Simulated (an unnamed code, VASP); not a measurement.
Cu: VASP beside the unnamed code

```
CELL_PARAMETERS angstrom
2.29513 0.00000 0.00000
-1.14756 1.98764 0.00000
0.00000 0.00000 25.55224
ATOMIC_POSITIONS crystal
Cu 0.00000 0.00000 0.37383
Cu 0.66667 0.33333 0.29000
Cu 0.33333 0.66667 0.45793
Cu 0.00000 0.00000 0.62617
Cu 0.66667 0.33333 0.54207
Cu 0.33333 0.66667 0.71000
```

Change from the starting cell: strain -0.080 along x and y, +0.040 along z, atoms carried along.

Alike in both runs: task single point; functional PBEsol; k mesh 24 × 24 × 2; occupations gaussian, width 0.15 eV; no spin polarisation.

|  | VASP | unnamed code |
| --- | --- | --- |
| version | VASP 6.6.1 | unnamed code |
| potentials or method | VASP PAW PBE potentials, release 64 (Cu) | scalar-relativistic, plane waves, PAW |
| plane-wave cutoff (eV) | 520 | 420 |
| valence electrons in the cell | 66 | 114 |

|  | VASP | unnamed code | unnamed code less VASP |
| --- | --- | --- | --- |
| gap on the k mesh at the Fermi level (eV) | none | none | - |
| rms of the force components (eV/Å) | 0.093 | 0.086 | -0.0071 |

VASP's potentials were made for PBE, not for PBEsol. Atom by atom the forces differ by 0.008 eV/Å (rms over components). A gap of «none» marks a metal or a gap that the smearing closes. The functional is the same, so the differences come from potentials, cutoffs and numerics. VASP's potentials hold 66 valence electrons a cell and the unnamed code's 114, so a difference there can come from the potentials and not from the codes.

Time and hardware:

|  | VASP | unnamed code |
| --- | --- | --- |
| wall time | not given | 37 s |
| run on | 1 core | 2 threads |
| processor | Intel Xeon 8259CL | Intel Xeon at 2.7 GHz |
| launch command | `mpirun -np 1 vasp_std > vasp.out` | `dft run input.yaml --threads 2 --pin off --max-ram 5120MiB --backend cpu --events-out ev --progress --plain --runs-dir out` |

Each time is that of a single run on a host shared with other jobs, which can slow it. A run may also have computed things that aren't shown. The unnamed code was a development build.
